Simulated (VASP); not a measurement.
MnAs, 4 atoms in the cell. Symmetry: P6_3/mmc, No. 194, hexagonal system. Conventional cell: a = 3.710 Å, b = 3.710 Å, c = 5.691 Å, α = 90.00°, β = 90.00°, γ = 120.00°. Mn (site symmetry -3m) has 6 As at 2.57 Å and 2 Mn at 2.85 Å within 3.4 Å. As (site symmetry -6m2) has 6 Mn at 2.57 Å within 3.4 Å. 

```yaml
Program: VASP 6.6.1
Task: single point
Functional: PBE
Potentials_or_basis: VASP PAW PBE potentials, release 64 (Mn_pv, As)
Cutoff: 500 eV
k_mesh: 6 × 6 × 4
Occupations: gaussian, width 0.1 eV
Spin: collinear spin, ferromagnetic start
Starting_moments: "[3.5, 3.5, 0.0, 0.0] μB"
Dipole_correction: no
Further_INCAR_settings: ALGO = Normal; EDIFF = 1e-06; NBANDS = 30
```

Potentials or basis: VASP PAW PBE potentials, release 64 (Mn_pv, As).

Launch:

```bash
$ cat potpaw_PBE.64/Mn_pv/POTCAR potpaw_PBE.64/As/POTCAR > POTCAR
$ mpirun -np 1 vasp_std > vasp.out
```

Hardware: 1 thread of Intel Xeon 8481C (shared host).

Problem. How long does it take, and how much memory?

Solution. Run time: 100 s on 1 thread of Intel Xeon 8481C (shared host), peak memory 0.23 GiB. Counts: scf iterations 15, k points 21.
